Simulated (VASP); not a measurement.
# Al2Si (P4/mmm) in VASP: notebook, part 2 of 3

VASP 6.6.1. The steps go on from the part before.

## (3) Single point, PBE

This run uses another cell than the first one, of 18.50 Å³/atom.

Contents of INCAR:

```
PREC     = Accurate       # precision mode
ENCUT    = 500            # plane-wave cutoff, eV
EDIFF    = 1E-6           # SCF threshold, eV
ISMEAR   = 0              # smearing method
SIGMA    = 0.1            # smearing width, eV
LREAL    = False          # projectors in reciprocal space
LASPH    = True           # aspherical terms in the spheres
NELM     = 120            # most SCF steps
ALGO     = Normal         # electronic algorithm
ISIF     = 2              # what is computed and relaxed
LWAVE    = False          # write WAVECAR
LCHARG   = False          # write CHGCAR
GGA      = PE             # functional
NBANDS   = 12             # bands
GGA_COMPAT= False
```

Contents of KPOINTS:

```
Automatic mesh
0
Gamma
  6 6 4
```

Contents of POSCAR:

```
Al2Si
1.0
    3.1949220930      0.0000000000      0.0000000000
    0.0000000000      3.1949220930      0.0000000000
    0.0000000000      0.0000000000      5.4381454445
Al Si
2 1
Direct
    0.5000000000      0.5000000000      0.2627382952
    0.5000000000      0.5000000000      0.7372617048
    0.0000000000      0.0000000000      0.0000000000
```

Potentials or basis: VASP PAW PBE potentials, release 64 (Al, Si).

The run is started by

```console
$ cat potpaw_PBE.64/Al/POTCAR potpaw_PBE.64/Si/POTCAR > POTCAR
$ mpirun -np 1 vasp_std > vasp.out
```

OUTCAR:

```text
PREC = Accurate
   ENCUT = 500
   EDIFF = 1E-6
   ISMEAR = 0
   LREAL = False
   LASPH = True
   NELM = 120
   ISIF = 2
   GGA = PE

 ion  position               nearest neighbor table
   1  0.500  0.500  0.263-   2 2.58   3 2.67   3 2.67   3 2.67   3 2.67   2 2.86
   2  0.500  0.500  0.737-   1 2.58   3 2.67   3 2.67   3 2.67   3 2.67   1 2.86
   3  0.000  0.000  0.000-   1 2.67   2 2.67   1 2.67   2 2.67   1 2.67   2 2.67   1 2.67   2 2.67

  LATTYP: Found a simple tetragonal cell.
 ALAT       =     3.1949220930
 C/A-ratio  =     1.7021214559

  Lattice vectors:

 A1 = (   3.1949220930,   0.0000000000,   0.0000000000)
 A2 = (   0.0000000000,   3.1949220930,   0.0000000000)
 A3 = (   0.0000000000,   0.0000000000,   5.4381454445)

Analysis of symmetry for initial positions (statically):
=====================================================================
 Subroutine PRICEL returns:
 Original cell was already a primitive cell.

 Routine SETGRP: Setting up the symmetry group for a
 simple tetragonal supercell.

 Subroutine GETGRP returns: Found 16 space group operations
 (whereof 16 operations were pure point group operations)
 out of a pool of 16 trial point group operations.

The static configuration has the point symmetry D_4h.

Analysis of symmetry for dynamics (positions and initial velocities):
=====================================================================
 Subroutine PRICEL returns:
 Original cell was already a primitive cell.

 Routine SETGRP: Setting up the symmetry group for a
 simple tetragonal supercell.

 Subroutine GETGRP returns: Found 16 space group operations
 (whereof 16 operations were pure point group operations)
 out of a pool of 16 trial point group operations.

The dynamic configuration has the point symmetry D_4h.

 Subroutine INISYM returns: Found 16 space group operations
 (whereof 16 operations are pure point group operations),
 and found     1 'primitive' translations

----------------------------------------------------------------------------------------

                                     Primitive cell

  volume of cell :      55.5100

  direct lattice vectors                    reciprocal lattice vectors
     3.194922093  0.000000000  0.000000000     0.312996678  0.000000000  0.000000000
     0.000000000  3.194922093  0.000000000     0.000000000  0.312996678  0.000000000
     0.000000000  0.000000000  5.438145444     0.000000000  0.000000000  0.183886218

  length of vectors
     3.194922093  3.194922093  5.438145444     0.312996678  0.312996678  0.183886218

  position of ions in fractional coordinates (direct lattice)
     0.500000000  0.500000000  0.262738295
     0.500000000  0.500000000  0.737261705
     0.000000000  0.000000000  0.000000000

  ion indices of the primitive-cell ions
   primitive index   ion index
                 1           1
                 2           2
                 3           3

----------------------------------------------------------------------------------------

 KPOINTS: Automatic mesh

Automatic generation of k-mesh.
 Grid dimensions read from file:
 generate k-points for:    6    6    4

 Generating k-lattice:

[... 44 lines left out ...]
   number of dos      NEDOS =    301   number of ions     NIONS =      3
   total plane-waves  NPLWV =  23040
   dimension x,y,z NGX =    24 NGY =   24 NGZ =   40
   dimension x,y,z NGXF=    48 NGYF=   48 NGZF=   80
   ions per type =               2   1
   NGX,Y,Z   is equivalent  to a cutoff of  12.49, 12.49, 12.23 a.u.
   NGXF,Y,Z  is equivalent  to a cutoff of  24.98, 24.98, 24.46 a.u.
 SYSTEM =  unknown system
   PREC   = accura    normal or accurate (medium, high low for compatibility)
   ISTART =      0    job   : 0-new  1-cont  2-samecut
   ICHARG =      2    charge: 1-file 2-atom 10-const
   ISPIN  =      1    spin polarized calculation?
   LNONCOLLINEAR =      F non collinear calculations
   LSORBIT =      F    spin-orbit coupling
   LASPH  =      T    aspherical Exc in radial PAW
   ENCUT  =  500.0 eV  36.75 Ry    6.06 a.u.   5.83  5.83  9.91*2*pi/ulx,y,z
   NELM   =    120;   NELMIN=  2; NELMDL= -5     # of ELM steps
   EDIFF  = 0.1E-05   stopping-criterion for ELM
   LREAL  =      F    real-space projection
   EDIFFG = 0.1E-04   stopping-criterion for IOM
   NSW    =      0    number of steps for IOM
   IBRION =     -1    ionic relax: 0-MD 1-quasi-New 2-CG
   NFREE  =      0    steps in history (QN), initial steepest desc. (CG)
   ISIF   =      2    stress and relaxation
   ISYM   =      2    0-nonsym 1-usesym 2-fastsym
   POTIM  = 0.5000    time-step for ionic-motion
   TEBEG  =    0.0;   TEEND  =   0.0 temperature during run
   PSTRESS=    0.0 pullay stress
   NELECT =      10.0000    total number of electrons
   NUPDOWN=      -1.0000    fix difference up-down
   EMIN   =  10.00;   EMAX   =-10.00  energy-range for DOS
   EFERMI =   0.00;   METHOD = LEGACY
   ISMEAR =     0;   SIGMA  =   0.10  broadening in eV -4-tet -1-fermi 0-gaus
   EFERMI_NEDOS =   21; number of points for ismear=-14 and -15
   IALGO  =     38    algorithm
   IMIX   =      4    mixing-type and parameters
     AMIX     =   0.40;   BMIX     =  1.00
     AMIX_MAG =   1.60;   BMIX_MAG =  1.00
  volume/ion in A,a.u.               =      18.50       124.87
  Fermi-wavevector in a.u.,A,eV,Ry     =   0.924594  1.747229 11.631266  0.854874
  Thomas-Fermi vector in A             =   2.050357
   LORBIT       =      0    0 simple, 1 ext, 2 COOP (PROOUT), +10 PAW based schemes
   GGA     = PE    functional components
   LHFCALC =     F    Hartree Fock is set to
   AEXX    =    0.0000 exact exchange contribution
   IVDW    =     0    specifies the selected vdW correction
   LEPSILON=     F    determine dielectric tensor
   LRPA    =     F    only Hartree local field effects (RPA)
 non-spin polarized calculation
 Gauss-broadening in eV      SIGMA  =   0.10
  energy-cutoff  :      500.00
  volume of cell :       55.51
 maximum number of plane-waves:      1456
 NGX is ok and might be reduce to    24

 number of electron      10.0000001 magnetization

 Free energy of the ion-electron system (eV)
  ---------------------------------------------------
  ext. energy  EPLUGINS =         0.00000000
  ---------------------------------------------------
  free energy    TOTEN  =       -12.20963767 eV

  energy without entropy =      -12.20254899  energy(sigma->0) =      -12.20609333

 E-fermi :   6.7354     XC(G=0):  -9.7592

 val. band max:        6.7044320291   @ k =   0.3333   0.1667   0.2500
 cond. band min:       6.8887416911   @ k =   0.3333   0.0000   0.0000
 fundamental gap:      0.1843096620
 Fermi energy:         6.7354281120

 k-point     1 :       0.0000    0.0000    0.0000
  band No.  band energies     occupation
      1      -5.0912      2.00000
      2       0.6727      2.00000
      3       1.5993      2.00000
      4       7.6023      0.00000
      5       7.6023      0.00000
      6       9.9592      0.00000
      7      10.1378      0.00000
      8      13.3284      0.00000
      9      13.3284      0.00000
     10      13.6885      0.00000
     11      14.3107      0.00000
     12      14.5521      0.00000
[... 331 lines left out ...]
 k-point    24 :       0.5000    0.0000    0.5000
  band No.  band energies     occupation
      1      -1.7927      2.00000
      2      -0.7691      2.00000
      3       1.6969      2.00000
      4       2.4684      2.00000
      5       9.2825      0.00000
      6      10.1214      0.00000
      7      10.3258      0.00000
      8      10.7887      0.00000
      9      11.2734      0.00000
     10      12.0011      0.00000
     11      13.7615      0.00000
     12      13.9284      0.00000

 [... further k-points ...]

------------------------ aborting loop because EDIFF is reached ----------------------------------------

  FORCE on cell =-STRESS in cart. coord.  units (eV):
  Direction    XX          YY          ZZ          XY          YZ          ZX
  --------------------------------------------------------------------------------------
  -------------------------------------------------------------------------------------
  Total        0.0008936      0.0008936     -0.0212906      0.0000000      0.0000000      0.0000000
  in kB        0.0257931      0.0257931     -0.6145076      0.0000000      0.0000000      0.0000000
  external PRESSURE =      -0.1876404 kB  Pullay stress =       0.0000000 kB

 VOLUME and BASIS-vectors are now :
 -----------------------------------------------------------------------------
  energy-cutoff  :      500.00
  volume of cell :       55.51
      direct lattice vectors                 reciprocal lattice vectors
     3.194922093  0.000000000  0.000000000     0.312996678  0.000000000  0.000000000
     0.000000000  3.194922093  0.000000000     0.000000000  0.312996678  0.000000000
     0.000000000  0.000000000  5.438145444     0.000000000  0.000000000  0.183886218

 POSITION                                       TOTAL-FORCE (eV/Angst)
 -----------------------------------------------------------------------------------
      1.59746      1.59746      1.42881         0.000000      0.000000     -0.004045
      1.59746      1.59746      4.00934        -0.000000     -0.000000      0.004045
      0.00000      0.00000      0.00000        -0.000000     -0.000000      0.000000
 -----------------------------------------------------------------------------------
    total drift:                               -0.000000     -0.000000      0.000000

  FREE ENERGIE OF THE ION-ELECTRON SYSTEM (eV)
  ---------------------------------------------------
  free  energy   TOTEN  =       -12.2096376680 eV

  energy  without entropy=      -12.2025489938  energy(sigma->0) =      -12.20609333
```

It took 12 s on 1 thread of Intel Xeon 8259CL, shared host; peak memory 0.16 GiB.

Results:

| Quantity | Value |
| --- | --- |
| Free energy | -12.2096 eV |
| Pressure | 0.0 GPa |
| Largest force | 0.004 eV/Å |
| Band gap on the k mesh | zero (bands 5 and 6 overlap by 3.99 eV) |

Forces on the atoms (eV/Å):
```
Al   0.000  0.000 -0.004
Al   0.000  0.000  0.004
Si   0.000  0.000  0.000
```

## (4) Relaxation of cell and atoms, PBE

Contents of INCAR:

```
SYSTEM = Al2Si
  PREC = Accurate
  ENCUT = 500
  EDIFF = 1E-7
  ISMEAR = 0
  SIGMA = 0.1
  LREAL = .FALSE.
  LASPH = .TRUE.
  NELM = 120
  ALGO = Normal
  ISIF = 3
  LWAVE = .FALSE.
  LCHARG = .FALSE.
  GGA = PE
  IBRION = 2
  NSW = 90
  EDIFFG = -0.04
  GGA_COMPAT = .FALSE.
  NELMIN = 4
```

Contents of KPOINTS:

```
regular mesh
0
G
  6 6 4
  0 0 0
```

Contents of POSCAR:

```
Al2Si
1.0
    2.7335548900      0.0000000000      0.0000000000
    0.0000000000      2.7335548900      0.0000000000
    0.0000000000      0.0000000000      5.6667670900
Al Si
2 1
Direct
    0.5000000000      0.5000000000      0.2843227100
    0.5000000000      0.5000000000      0.7156772900
    0.0000000000      0.0000000000      0.0000000000
```

The run is started by

```console
$ cat potpaw_PBE.64/Al/POTCAR potpaw_PBE.64/Si/POTCAR > POTCAR
$ mpirun -np 1 vasp_std > vasp.out
```

It took 34 s on 1 thread of Intel Xeon 8259CL, shared host; peak memory 0.14 GiB.

The run converged. Its results:

| Property | Result |
| --- | --- |
| Free energy | -11.9571 eV |
| Relaxed volume | 17.36 Å³/atom |
| Relaxed cell | a = 2.911 Å, b = 2.911 Å, c = 6.146 Å, α = 90.00°, β = 90.00°, γ = 90.00° |
| Space group after relaxing (to 0.1 Å) | P4/mmm (No. 123) |
| Energy gained by relaxing | 201.2 meV/atom |
| Ionic steps | 5 |
| Pressure after relaxing | -0.2 GPa |
| Largest force after relaxing | 0.034 eV/Å |
| Band gap on the k mesh | zero (bands 5 and 6 overlap by 5.03 eV) |

Forces in eV/Å, atoms in the order of the input:
```
Al   0.000  0.000  0.034
Al   0.000  0.000 -0.034
Si   0.000  0.000  0.000
```

Stress tensor (GPa, compression positive):
```
-0.36  0.00  0.00
 0.00 -0.36  0.00
 0.00  0.00  0.04
```

Step by step:
```
step  energy change (eV)  largest force (eV/Å)  pressure (GPa)  volume (Å³)
   1              0.0000                0.7074           23.07        42.34
   2             -0.5397                0.1486           -4.51        56.05
   3             -0.6029                0.0346            0.10        51.91
   4             -0.6029                0.0228           -0.19        52.12
   5             -0.6036                0.0341           -0.23        52.08
```

Final structure:
```
Al Si
1.0
     2.91105    0.00000    0.00000
     0.00000    2.91105    0.00000
     0.00000    0.00000    6.14583
Al Si
2 1
Direct
  0.50000 0.50000 0.28910
  0.50000 0.50000 0.71090
  0.00000 0.00000 0.00000
```

Levels at points of the mesh, in eV from the Fermi level:
| k point | band 2 | band 3 | band 4 | band 5 | band 6 | band 7 | band 8 | band 9 |
| --- | --- | --- | --- | --- | --- | --- | --- | --- |
| (0.00, 0.00, 0.00) | -7.78 | -6.75 | 3.08 | 3.08 | 3.22 | 3.72 | 4.47 | 6.86 |
| (0.50, 0.00, 0.00) | -7.64 | -4.04 | -3.25 | -3.08 | -1.71 | 5.85 | 6.71 | 7.29 |
| (0.50, 0.50, 0.00) | -4.30 | -4.30 | -2.52 | -0.15 | 0.09 | 0.09 | 0.46 | 1.28 |
| (0.00, 0.00, 0.50) | -9.26 | -3.22 | -2.20 | 3.16 | 3.16 | 4.72 | 6.70 | 6.85 |
| (0.50, 0.00, 0.50) | -7.35 | -5.25 | -4.92 | 0.67 | 1.49 | 1.83 | 2.05 | 5.90 |
| (0.50, 0.50, 0.50) | -4.15 | -4.15 | -1.97 | -1.21 | -1.21 | -1.07 | -0.61 | 4.76 |

Caveat: the k points lie up to 0.36 Å⁻¹ apart in the final cell, too coarse for converged energies and pressures of a metal; the volume moved by over 15 % at a fixed basis, so the end points are rough.

## (5) Single point, PBE

This run uses another cell than the first one, of 18.95 Å³/atom.

Contents of INCAR:

```
  PREC = Accurate
  ENCUT = 500
  EDIFF = 1E-6
  ISMEAR = 0
  SIGMA = 0.1
  LREAL = F
  LASPH = T
  NELM = 120
  ALGO = Normal
  ISIF = 2
  LWAVE = F
  LCHARG = T
  GGA = PE
  LELF = T
  LVHAR = T
  NBANDS = 12
  GGA_COMPAT = F
```

Contents of KPOINTS:

```
regular mesh
0
Gamma
  14 14 10
```

Contents of POSCAR:

```
Al2Si
1.0
    3.2569151016      0.0000000000      0.0000000000
    0.0000000000      3.2569151016      0.0000000000
    0.0000000000      0.0000000000      5.3605290324
Al Si
2 1
Direct
    0.5000000000      0.5000000000      0.2561645412
    0.5000000000      0.5000000000      0.7438354588
    0.0000000000      0.0000000000      0.0000000000
```

Potentials or basis: VASP PAW PBE potentials, release 64 (Al, Si).

The run is started by

```console
$ cat potpaw_PBE.64/Al/POTCAR potpaw_PBE.64/Si/POTCAR > POTCAR
$ mpirun -np 1 vasp_std > vasp.out
```

OUTCAR:

```text
PREC = Accurate
   ENCUT = 500
   EDIFF = 1E-6
   ISMEAR = 0
   LREAL = F
   LASPH = T
   NELM = 120
   ISIF = 2
   GGA = PE

 ion  position               nearest neighbor table
   1  0.500  0.500  0.256-   2 2.61   3 2.68   3 2.68   3 2.68   3 2.68   2 2.75
   2  0.500  0.500  0.744-   1 2.61   3 2.68   3 2.68   3 2.68   3 2.68   1 2.75
   3  0.000  0.000  0.000-   1 2.68   2 2.68   1 2.68   2 2.68   1 2.68   2 2.68   1 2.68   2 2.68

  LATTYP: Found a simple tetragonal cell.
 ALAT       =     3.2569151016
 C/A-ratio  =     1.6458915462

  Lattice vectors:

 A1 = (   3.2569151016,   0.0000000000,   0.0000000000)
 A2 = (   0.0000000000,   3.2569151016,   0.0000000000)
 A3 = (   0.0000000000,   0.0000000000,   5.3605290324)

Analysis of symmetry for initial positions (statically):
=====================================================================
 Subroutine PRICEL returns:
 Original cell was already a primitive cell.

 Routine SETGRP: Setting up the symmetry group for a
 simple tetragonal supercell.

 Subroutine GETGRP returns: Found 16 space group operations
[... 181 lines left out ...]
      5       7.0581      0.00000
      6       9.3568      0.00000
      7       9.5866      0.00000
      8      12.9394      0.00000
      9      12.9394      0.00000
     10      13.6213      0.00000
     11      14.1507      0.00000
     12      14.1508      0.00000
[... 331 lines left out ...]
 k-point    24 :       0.3571    0.2143    0.0000
  band No.  band energies     occupation
      1      -2.8179      2.00000
      2       1.0167      2.00000
      3       3.0746      2.00000
      4       3.7135      2.00000
      5       4.9045      2.00000
      6       6.9645      0.00000
      7       8.0328      0.00000
      8       8.8301      0.00000
      9      10.5357      0.00000
     10      11.7341      0.00000
     11      14.2360      0.00000
     12      15.6140      0.00000

 [... further k-points ...]

------------------------ aborting loop because EDIFF is reached ----------------------------------------

  FORCE on cell =-STRESS in cart. coord.  units (eV):
  Direction    XX          YY          ZZ          XY          YZ          ZX
  --------------------------------------------------------------------------------------
  -------------------------------------------------------------------------------------
  Total       -0.0107379     -0.0107379     -0.0198628      0.0000000      0.0000000      0.0000000
  in kB       -0.3025586     -0.3025586     -0.5596667      0.0000000      0.0000000      0.0000000
  external PRESSURE =      -0.3882613 kB  Pullay stress =       0.0000000 kB

 VOLUME and BASIS-vectors are now :
 -----------------------------------------------------------------------------
  energy-cutoff  :      500.00
  volume of cell :       56.86
      direct lattice vectors                 reciprocal lattice vectors
     3.256915102  0.000000000  0.000000000     0.307039014  0.000000000  0.000000000
     0.000000000  3.256915102  0.000000000     0.000000000  0.307039014  0.000000000
     0.000000000  0.000000000  5.360529032     0.000000000  0.000000000  0.186548752

 POSITION                                       TOTAL-FORCE (eV/Angst)
 -----------------------------------------------------------------------------------
      1.62846      1.62846      1.37318         0.000000     -0.000000     -0.001964
      1.62846      1.62846      3.98735         0.000000      0.000000      0.001964
      0.00000      0.00000      0.00000         0.000000      0.000000      0.000000
 -----------------------------------------------------------------------------------
    total drift:                               -0.000000     -0.000000      0.000000

  FREE ENERGIE OF THE ION-ELECTRON SYSTEM (eV)
  ---------------------------------------------------
  free  energy   TOTEN  =       -12.1283884537 eV

  energy  without entropy=      -12.1234491962  energy(sigma->0) =      -12.12591882
```

OSZICAR:

```text
N       E                     dE             d eps       ncg     rms          rms(c)
DAV:   1     0.562572872747E+01    0.56257E+01   -0.35850E+03  5184   0.617E+02
DAV:   2    -0.117212457009E+02   -0.17347E+02   -0.16420E+02  6584   0.836E+01
DAV:   3    -0.123669192774E+02   -0.64567E+00   -0.64041E+00  6692   0.133E+01
DAV:   4    -0.123734895928E+02   -0.65703E-02   -0.65651E-02  6068   0.168E+00
DAV:   5    -0.123736097713E+02   -0.12018E-03   -0.12018E-03  6756   0.230E-01    0.336E+00
DAV:   6    -0.121570410051E+02    0.21657E+00   -0.38416E-01  5840   0.259E+00    0.187E+00
DAV:   7    -0.121313228907E+02    0.25718E-01   -0.81261E-02  6380   0.131E+00    0.734E-01
DAV:   8    -0.121284519447E+02    0.28709E-02   -0.10658E-02  5784   0.539E-01    0.154E-01
DAV:   9    -0.121283564168E+02    0.95528E-04   -0.95046E-04  6024   0.166E-01    0.104E-01
DAV:  10    -0.121283879373E+02   -0.31521E-04   -0.11135E-04  6180   0.544E-02    0.216E-02
DAV:  11    -0.121283882190E+02   -0.28166E-06   -0.17604E-05  6248   0.214E-02    0.787E-03
DAV:  12    -0.121283884537E+02   -0.23471E-06   -0.14349E-06  5200   0.664E-03
   1 F= -.12128388E+02 E0= -.12125919E+02  d E =-.493926E-02
```

stdout:

```text
POSCAR found type information on POSCAR AlSi
 POSCAR found :  2 types and       3 ions
 scaLAPACK will be used
 LDA part: xc-table for (Slater+PW92), standard interpolation
 POSCAR, INCAR and KPOINTS ok, starting setup
 FFT: planning ... GRIDC
 FFT: planning ... GRID_SOFT
 FFT: planning ... GRID
 WAVECAR not read
 entering main loop
```

Run time: 68 s. Hardware: 1 thread of Intel Xeon 8259CL, shared host; peak memory 0.25 GiB.

What came out:

```yaml
Free_energy: -12.1284 eV
Pressure: 0.0 GPa
Band_gap_on_the_k_mesh: zero (bands 5 and 6 overlap by 4.91 eV)
```

Levels at points of the mesh, in eV from the Fermi level:
```tsv
k point	band 3	band 4	band 5	band 6	band 7	band 8
(0.00, 0.00, 0.00)	-4.88	0.51	0.51	2.81	3.04	6.39
(0.50, 0.00, 0.00)	-2.86	-2.54	-1.89	-0.06	2.90	4.38
(0.50, 0.50, 0.00)	-4.83	-4.40	-0.30	-0.07	0.79	0.79
(0.00, 0.00, 0.50)	-0.42	0.67	0.67	1.29	3.13	3.39
(0.50, 0.00, 0.50)	-5.00	-4.14	2.87	2.98	3.91	4.19
(0.50, 0.50, 0.50)	-4.59	-3.74	-2.30	-1.05	-1.05	-0.79
```

(Part 2 of 3 ends here.)

The gap in the log of VASP goes by the Fermi energy; the results here count the filled bands.